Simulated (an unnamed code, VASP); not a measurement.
## Al3Ni in VASP and in the unnamed code

Contents of INCAR:

```
SYSTEM = Al3Ni
PREC     = Accurate       ! precision mode
ENCUT    = 520            ! plane-wave cutoff, eV
EDIFF    = 1E-7           ! SCF threshold, eV
ISMEAR   = 0              ! smearing method
SIGMA    = 0.1            ! smearing width, eV
LREAL    = .False.        ! projectors in reciprocal space
LASPH    = .True.         ! aspherical terms in the spheres
NELM     = 150            ! most SCF steps
ALGO     = Fast           ! electronic algorithm
ISIF     = 2              ! what is computed and relaxed
LWAVE    = .False.        ! write WAVECAR
LCHARG   = .False.        ! write CHGCAR
ISPIN    = 2              ! spin polarisation
MAGMOM   = 0 0 0 2        ! initial moments
LORBIT   = 11             ! projections on sites
LMAXMIX  = 4              ! l up to which the mixer works
GGA      = PE             ! functional
NBANDS   = 22             ! bands
```

Contents of KPOINTS:

```
regular mesh
0
Gamma
  6 6 2
  0 0 0
```

The input POSCAR:

```
Al3Ni
1.0
    2.7030091300      0.0000000000      0.0000000000
   -1.3515045700      2.3408745700      0.0000000000
    0.0000000000      0.0000000000      8.9940636900
Al Ni
3 1
Direct
    0.3333333300      0.6666666700      0.0000000000
    0.6666666700      0.3333333300      0.2500000000
    0.6666666700      0.3333333300      0.7500000000
    0.3333333300      0.6666666700      0.5000000000
```

Input for the unnamed code:

```yaml
crystal:
  lattice:
    - [2.70300913, 0.0, 0.0]
    - [-1.35150457, 2.34087457, 0.0]
    - [0.0, 0.0, 8.99406369]
  atoms:
    - { symbol: Al, position: [0.33333333, 0.66666667, 0.0] }
    - { symbol: Al, position: [0.66666667, 0.33333333, 0.25] }
    - { symbol: Al, position: [0.66666667, 0.33333333, 0.75] }
    - { symbol: Ni, position: [0.33333333, 0.66666667, 0.5], spin: 2.0 }
basis:
  ecutwfc: 420
kpoints:
  mp_grid: { grid: [6, 6, 2] }
hamiltonian:
  xc: pbe
scf:
  occupations: { method: gaussian, width: 0.1 }
  lower_state_search: "off"
output:
  forces: true
  stress: true
  eigenvalues: true
  populations: true
magnetization:
  spin_polarized: true
```

Alike in both runs: task single point; functional PBE; k mesh 6 × 6 × 2; occupations gaussian, width 0.1 eV; collinear spin.

|  | VASP | unnamed code |
| --- | --- | --- |
| version | VASP 6.6.1 | unnamed code |
| potentials or method | VASP PAW PBE potentials, release 64 (Al, Ni), cutoff 520 eV | scalar-relativistic, plane waves, PAW |
| valence electrons in the cell | 19 | 27 |

VASP gave:

```
gap on the k mesh at the Fermi level (eV)                     : none
pressure (GPa)                                                : 2.2
traceless stress, the component that is largest in VASP (GPa) : -5.65
rms of the force components (eV/Å)                            : 0.691
net moment per atom (μB)                                      : 0.11
size of the moment on the site where the two differ most (μB) : 0.30
```

Q: What did the unnamed code give for the same quantities?

A: gap on the k mesh at the Fermi level (eV): none; pressure (GPa): 2.1; traceless stress, the component that is largest in VASP (GPa): -5.57; rms of the force components (eV/Å): 0.692; net moment per atom (μB): 0.11; size of the moment on the site where the two differ most (μB): 0.31.

Site moments also hang on the region over which each program counts them. Atom by atom the forces differ by 0.001 eV/Å (rms over components). A gap of «none» marks a metal or a gap that the smearing closes. With one functional, cell and mesh, what is left measures potentials, basis and numerics. VASP's potentials hold 19 valence electrons a cell and the unnamed code's 27, so a difference there can come from the potentials and not from the codes.

The k mesh is coarse, so the values compare programs but aren't converged.

Cost of the runs:

|  | VASP | unnamed code |
| --- | --- | --- |
| wall time | not given | 5.5 s |
| run on | 1 core | 1 thread |
| processor | Intel Xeon 8259CL | Arm Neoverse V2 |
| launch command | `mpirun -np 1 vasp_std > vasp.out` | `dft run input.yaml --threads 1 --pin off --max-ram 2560MiB --backend cpu --events-out ev --progress --plain --runs-dir out` |

Each time is that of a single run on a host shared with other jobs, which can slow it. A time includes anything else that the run computed. The unnamed code was a development build. These times show the scale of the cost.
